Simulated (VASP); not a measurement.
# Si5Mo2 (Cmmm) in VASP: a series of runs

The runs below take Si5Mo2 through single point, with PBE.

Program: VASP 6.6.1. These are calculated values, not measurements. Logs are shortened: lines on timing, memory, paths and dates and some standing lists are left out, and cuts for length are marked.

## 1. The cell of the first run

It takes space group Cmmm (No. 65, orthorhombic). Conventional cell: a = 7.189 Å, b = 9.276 Å, c = 4.534 Å, α = 90.00°, β = 90.00°, γ = 90.00°. Within 3.0 Å of Si (site symmetry mmm) lie 2 Si at 2.24 Å and 2 Mo at 2.27 Å. Si (site symmetry 2mm) has 1 Si at 2.37 Å and 3 Mo at 2.41 to 2.56 Å within 3.1 Å. Si (site symmetry m2m) has 1 Si at 2.24 Å and 1 Mo at 2.39 Å within 3.0 Å. Mo (site symmetry mmm) has 4 Si at 2.27 to 2.41 Å within 3.0 Å. Within 3.2 Å of Mo (site symmetry mmm) lie 6 Si at 2.39 to 2.56 Å.

The cell was generated, and may not be a known phase.

## 2. Single point, PBE

Input file INCAR:

```
PREC = Accurate
ENCUT = 500
EDIFF = 1E-6
ISMEAR = 0
SIGMA = 0.2
LREAL = F
LASPH = T
NELM = 120
ALGO = Normal
ISIF = 2
LWAVE = F
LCHARG = F
GGA = PE
NBANDS = 33
GGA_COMPAT = F
```

Input file KPOINTS:

```
regular mesh
0
Gamma
  3 3 3
```

Input file POSCAR:

```
Si5Mo2
1.0
    4.6380093549     -3.5946247427      0.0000000000
    4.6380093549      3.5946247427      0.0000000000
    0.0000000000      0.0000000000      4.5342161991
Si Mo
5 2
Direct
    0.5000000000      0.5000000000      0.5000000000
    0.8348635906      0.1651364094      0.0000000000
    0.1651364094      0.8348635906      0.0000000000
    0.7418483448      0.7418483448      0.5000000000
    0.2581516552      0.2581516552      0.5000000000
    0.5000000000      0.5000000000      0.0000000000
    0.0000000000      0.0000000000      0.5000000000
```

Potentials or basis: VASP PAW PBE potentials, release 64 (Si, Mo_sv).

Started as:

```bash
$ cat potpaw_PBE.64/Si/POTCAR potpaw_PBE.64/Mo_sv/POTCAR > POTCAR
$ mpirun -np 1 vasp_std > vasp.out
```

OUTCAR:

```text
PREC = Accurate
   ENCUT = 500
   EDIFF = 1E-6
   ISMEAR = 0
   LREAL = F
   LASPH = T
   NELM = 120
   ISIF = 2
   GGA = PE

 ion  position               nearest neighbor table
   1  0.500  0.500  0.500-   4 2.24   5 2.24   6 2.27   6 2.27
   2  0.835  0.165  0.000-   3 2.37   6 2.41   7 2.56   7 2.56
   3  0.165  0.835  0.000-   2 2.37   6 2.41   7 2.56   7 2.56
   4  0.742  0.742  0.500-   1 2.24   7 2.39   6 3.19   6 3.19
   5  0.258  0.258  0.500-   1 2.24   7 2.39   6 3.19   6 3.19
   6  0.500  0.500  0.000-   1 2.27   1 2.27   3 2.41   2 2.41   5 3.19   4 3.19   4 3.19   5 3.19

   7  0.000  0.000  0.500-   4 2.39   5 2.39   2 2.56   3 2.56   2 2.56   3 2.56

  LATTYP: Found a base centered orthorhombic cell.
 ALAT       =     7.1892494854
 B/A-ratio  =     1.2902624577
 C/A-ratio  =     0.6306939561

  Lattice vectors:

 A1 = (  -4.6380093549,  -3.5946247427,   0.0000000000)
 A2 = (   4.6380093549,  -3.5946247427,   0.0000000000)
 A3 = (   0.0000000000,   0.0000000000,   4.5342161991)

Analysis of symmetry for initial positions (statically):
=====================================================================
 Subroutine PRICEL returns:
 Original cell was already a primitive cell.

 Routine SETGRP: Setting up the symmetry group for a
 base centered orthorhombic supercell.

 Subroutine GETGRP returns: Found  8 space group operations
 (whereof  8 operations were pure point group operations)
 out of a pool of  8 trial point group operations.

The static configuration has the point symmetry D_2h.

Analysis of symmetry for dynamics (positions and initial velocities):
=====================================================================
 Subroutine PRICEL returns:
 Original cell was already a primitive cell.

 Routine SETGRP: Setting up the symmetry group for a
 base centered orthorhombic supercell.

 Subroutine GETGRP returns: Found  8 space group operations
 (whereof  8 operations were pure point group operations)
 out of a pool of  8 trial point group operations.

The dynamic configuration has the point symmetry D_2h.

 Subroutine INISYM returns: Found  8 space group operations
 (whereof  8 operations are pure point group operations),
 and found     1 'primitive' translations

----------------------------------------------------------------------------------------

                                     Primitive cell

  volume of cell :     151.1880

  direct lattice vectors                    reciprocal lattice vectors
     4.638009355 -3.594624743  0.000000000     0.107804871 -0.139096578  0.000000000
     4.638009355  3.594624743  0.000000000     0.107804871  0.139096578  0.000000000
     0.000000000  0.000000000  4.534216199     0.000000000  0.000000000  0.220545284

  length of vectors
     5.867917673  5.867917673  4.534216199     0.175982238  0.175982238  0.220545284

  position of ions in fractional coordinates (direct lattice)
     0.500000000  0.500000000  0.500000000
     0.834863591  0.165136409  0.000000000
     0.165136409  0.834863591  0.000000000
     0.741848345  0.741848345  0.500000000
     0.258151655  0.258151655  0.500000000
     0.500000000  0.500000000  0.000000000
     0.000000000  0.000000000  0.500000000

  ion indices of the primitive-cell ions
   primitive index   ion index
                 1           1
                 2           2
                 3           3
                 4           4
                 5           5
                 6           6
                 7           7

----------------------------------------------------------------------------------------

 KPOINTS: regular mesh

Automatic generation of k-mesh.
 Grid dimensions read from file:
 generate k-points for:    3    3    3

 Generating k-lattice:

  Cartesian coordinates                     Fractional coordinates (reciprocal lattice)
     0.035934957 -0.046365526  0.000000000     0.333333333  0.000000000  0.000000000
     0.035934957  0.046365526  0.000000000     0.000000000  0.333333333  0.000000000
     0.000000000  0.000000000  0.073515095     0.000000000  0.000000000  0.333333333

  Length of vectors
     0.058660746  0.058660746  0.073515095

  Shift w.r.t. Gamma in fractional coordinates (k-lattice)
     0.000000000  0.000000000  0.000000000

 Subroutine IBZKPT returns following result:
 ===========================================

 Found      8 irreducible k-points:

 Following reciprocal coordinates:
            Coordinates               Weight
  0.000000  0.000000  0.000000      1.000000
  0.333333  0.000000  0.000000      4.000000
  0.333333  0.333333  0.000000      2.000000
 -0.333333  0.333333  0.000000      2.000000
  0.000000  0.000000  0.333333      2.000000
  0.333333  0.000000  0.333333      8.000000
  0.333333  0.333333  0.333333      4.000000
 -0.333333  0.333333  0.333333      4.000000
   k-points           NKPTS =      8   k-points in BZ     NKDIM =      8   number of bands    NBANDS=     33
   number of dos      NEDOS =    301   number of ions     NIONS =      7
   total plane-waves  NPLWV =  82944
   dimension x,y,z NGX =    48 NGY =   48 NGZ =   36
   dimension x,y,z NGXF=    96 NGYF=   96 NGZF=   72
   ions per type =               5   2
   NGX,Y,Z   is equivalent  to a cutoff of  13.60, 13.60, 13.20 a.u.
   NGXF,Y,Z  is equivalent  to a cutoff of  27.20, 27.20, 26.40 a.u.
 SYSTEM =  unknown system
   PREC   = accura    normal or accurate (medium, high low for compatibility)
   ISTART =      0    job   : 0-new  1-cont  2-samecut
   ICHARG =      2    charge: 1-file 2-atom 10-const
   ISPIN  =      1    spin polarized calculation?
   LNONCOLLINEAR =      F non collinear calculations
   LSORBIT =      F    spin-orbit coupling
   LASPH  =      T    aspherical Exc in radial PAW
   ENCUT  =  500.0 eV  36.75 Ry    6.06 a.u.  10.70 10.70  8.27*2*pi/ulx,y,z
   NELM   =    120;   NELMIN=  2; NELMDL= -5     # of ELM steps
   EDIFF  = 0.1E-05   stopping-criterion for ELM
   LREAL  =      F    real-space projection
   EDIFFG = 0.1E-04   stopping-criterion for IOM
   NSW    =      0    number of steps for IOM
   IBRION =     -1    ionic relax: 0-MD 1-quasi-New 2-CG
   NFREE  =      0    steps in history (QN), initial steepest desc. (CG)
   ISIF   =      2    stress and relaxation
   ISYM   =      2    0-nonsym 1-usesym 2-fastsym
   POTIM  = 0.5000    time-step for ionic-motion
   TEBEG  =    0.0;   TEEND  =   0.0 temperature during run
   PSTRESS=    0.0 pullay stress
   NELECT =      48.0000    total number of electrons
   NUPDOWN=      -1.0000    fix difference up-down
   EMIN   =  10.00;   EMAX   =-10.00  energy-range for DOS
   EFERMI =   0.00;   METHOD = LEGACY
   ISMEAR =     0;   SIGMA  =   0.20  broadening in eV -4-tet -1-fermi 0-gaus
   EFERMI_NEDOS =   21; number of points for ismear=-14 and -15
   IALGO  =     38    algorithm
   IMIX   =      4    mixing-type and parameters
     AMIX     =   0.40;   BMIX     =  1.00
     AMIX_MAG =   1.60;   BMIX_MAG =  1.00
  volume/ion in A,a.u.               =      21.60       145.75
  Fermi-wavevector in a.u.,A,eV,Ry     =   1.116819  2.110482 16.970337  1.247285
  Thomas-Fermi vector in A             =   2.253436
   LORBIT       =      0    0 simple, 1 ext, 2 COOP (PROOUT), +10 PAW based schemes
   GGA     = PE    functional components
   LHFCALC =     F    Hartree Fock is set to
   AEXX    =    0.0000 exact exchange contribution
   IVDW    =     0    specifies the selected vdW correction
   LEPSILON=     F    determine dielectric tensor
   LRPA    =     F    only Hartree local field effects (RPA)
 non-spin polarized calculation
 Gauss-broadening in eV      SIGMA  =   0.20
  energy-cutoff  :      500.00
  volume of cell :      151.19
 maximum number of plane-waves:      3851
 NGX is ok and might be reduce to    48

 number of electron      48.0000010 magnetization

 Free energy of the ion-electron system (eV)
  ---------------------------------------------------
  ext. energy  EPLUGINS =         0.00000000
  ---------------------------------------------------
  free energy    TOTEN  =       -41.94756113 eV

  energy without entropy =      -41.76816363  energy(sigma->0) =      -41.85786238

 E-fermi :   5.5723     XC(G=0):  -9.7785

 val. band max:        5.5223846042   @ k =   0.3333   0.3333   0.3333
 cond. band min:       5.5794372082   @ k =   0.3333   0.3333   0.3333
 fundamental gap:      0.0570526040
 Fermi energy:         5.5722610834

 k-point     1 :       0.0000    0.0000    0.0000
  band No.  band energies     occupation
      1     -54.7693      2.00000
      2     -54.4927      2.00000
      3     -28.9674      2.00000
      4     -28.9528      2.00000
      5     -28.8955      2.00000
      6     -28.8866      2.00000
[... 25 lines left out ...]
     32       8.8232      0.00000
     33       9.6840      0.00000

 k-point     2 :       0.3333    0.0000    0.0000
  band No.  band energies     occupation
      1     -54.7693      2.00000
      2     -54.4927      2.00000
      3     -28.9674      2.00000
      4     -28.9527      2.00000
      5     -28.8948      2.00000
      6     -28.8873      2.00000
[... 25 lines left out ...]
     32       8.8855      0.00000
     33       9.1096      0.00000
[... 178 lines left out ...]
     32       9.1535      0.00000
     33       9.6107      0.00000

 k-point     8 :      -0.3333    0.3333    0.3333
  band No.  band energies     occupation
      1     -54.7692      2.00000
      2     -54.4922      2.00000
      3     -28.9672      2.00000
      4     -28.9523      2.00000
      5     -28.9064      2.00000
      6     -28.8942      2.00000
[... 25 lines left out ...]
     32       8.8140      0.00000
     33       8.9711      0.00000

------------------------ aborting loop because EDIFF is reached ----------------------------------------

  FORCE on cell =-STRESS in cart. coord.  units (eV):
  Direction    XX          YY          ZZ          XY          YZ          ZX
  --------------------------------------------------------------------------------------
  -------------------------------------------------------------------------------------
  Total       -0.1494854     -0.0918812      0.1104127      0.0000000      0.0000000      0.0000000
  in kB       -1.5841345     -0.9736879      1.1700713      0.0000000      0.0000000      0.0000000
  external PRESSURE =      -0.4625837 kB  Pullay stress =       0.0000000 kB

 VOLUME and BASIS-vectors are now :
 -----------------------------------------------------------------------------
  energy-cutoff  :      500.00
  volume of cell :      151.19
      direct lattice vectors                 reciprocal lattice vectors
     4.638009355 -3.594624743  0.000000000     0.107804871 -0.139096578  0.000000000
     4.638009355  3.594624743  0.000000000     0.107804871  0.139096578  0.000000000
     0.000000000  0.000000000  4.534216199     0.000000000  0.000000000  0.220545284

 POSITION                                       TOTAL-FORCE (eV/Angst)
 -----------------------------------------------------------------------------------
      4.63801      0.00000      2.26711         0.000000      0.000000     -0.000000
      4.63801     -2.40742      0.00000         0.000000     -0.019696      0.000000
      4.63801      2.40742      0.00000         0.000000      0.019696     -0.000000
      6.88140      0.00000      2.26711        -0.017926     -0.000000      0.000000
      2.39462      0.00000      2.26711         0.017926     -0.000000     -0.000000
      4.63801      0.00000      0.00000         0.000000      0.000000     -0.000000
      0.00000      0.00000      2.26711        -0.000000     -0.000000     -0.000000
 -----------------------------------------------------------------------------------
    total drift:                               -0.000000     -0.000000      0.000000

  FREE ENERGIE OF THE ION-ELECTRON SYSTEM (eV)
  ---------------------------------------------------
  free  energy   TOTEN  =       -41.9475611294 eV

  energy  without entropy=      -41.7681636257  energy(sigma->0) =      -41.85786238
```

Run time: 35 s. Hardware: 1 thread of Intel Xeon 8481C, shared host; peak memory 0.27 GiB.

Results:

```yaml
Free_energy: -41.9476 eV
Pressure: 0.0 GPa
Largest_force: 0.020 eV/Å
Band_gap_on_the_k_mesh: zero (bands 24 and 25 overlap by 0.16 eV)
```

Forces in eV/Å, atoms in the order of the input:
```
Si   0.000  0.000  0.000
Si   0.000 -0.020  0.000
Si   0.000  0.020  0.000
Si  -0.018  0.000  0.000
Si   0.018  0.000  0.000
Mo   0.000  0.000  0.000
Mo   0.000  0.000  0.000
```

Caveat: the k points lie up to 0.46 Å⁻¹ apart.

## 3. Single point, PBE

This run uses another cell than the first one, of 17.77 Å³/atom.

Input file INCAR:

```
ALGO = Normal ; EDIFF = 1E-6
ENCUT = 500 ; GGA = PE
GGA_COMPAT = F ; ISIF = 2
ISMEAR = 0 ; LASPH = T
LCHARG = F ; LREAL = F
LWAVE = F ; NBANDS = 33
NELM = 120 ; PREC = Accurate
SIGMA = 0.2
```

Input file KPOINTS:

```
k-points
0
Gamma
  4 4 3
```

Input file POSCAR:

```
Si5Mo2
1.0
    2.4764524978     -3.8782856576      0.0000000000
    2.4764524978      3.8782856576      0.0000000000
    0.0000000000      0.0000000000      6.4759076003
Si Mo
5 2
Direct
    0.7590499292      0.7590499292      0.8092261012
    0.2409500708      0.2409500708      0.8092261012
    0.7590499292      0.7590499292      0.1907738988
    0.2409500708      0.2409500708      0.1907738988
    0.5000000000      0.5000000000      0.5000000000
    0.8321390531      0.1678609469      0.5000000000
    0.1678609469      0.8321390531      0.5000000000
```

Potentials or basis: VASP PAW PBE potentials, release 64 (Si, Mo_sv).

Started as:

```bash
$ cat potpaw_PBE.64/Si/POTCAR potpaw_PBE.64/Mo_sv/POTCAR > POTCAR
$ mpirun -np 1 vasp_std > vasp.out
```

Wall time 95 s (1 thread of Intel Xeon (Emerald Rapids), shared host); peak memory 0.24 GiB.

It converged, with:

```
Free energy            : -46.1153 eV
Pressure               : -0.6 GPa
Largest force          : 0.057 eV/Å
Band gap on the k mesh : zero (bands 24 and 25 overlap by 0.32 eV)
```

Forces in eV/Å, atoms in the order of the input:
```
Si   0.000  0.000  0.057
Si   0.000  0.000  0.057
Si   0.000  0.000 -0.057
Si   0.000  0.000 -0.057
Si   0.000  0.000  0.000
Mo   0.000  0.016  0.000
Mo   0.000 -0.016  0.000
```

Stress tensor (GPa, compression positive):
```
-0.70  0.00  0.00
 0.00 -0.38  0.00
 0.00  0.00 -0.65
```

Levels at points of the mesh, in eV from the Fermi level:
```csv
k point,band 22,band 23,band 24,band 25,band 26,band 27
"(0.00, 0.00, 0.00)",-1.32,-1.24,-1.05,0.51,0.63,1.21
"(0.50, 0.00, 0.00)",-0.34,-0.18,-0.18,0.77,0.88,1.08
"(0.50, 0.50, 0.00)",-1.16,-0.73,-0.06,0.34,0.47,0.87
```

Caveat: the k points lie up to 0.38 Å⁻¹ apart.

The gap in the log of VASP goes by the Fermi energy; the results here count the filled bands.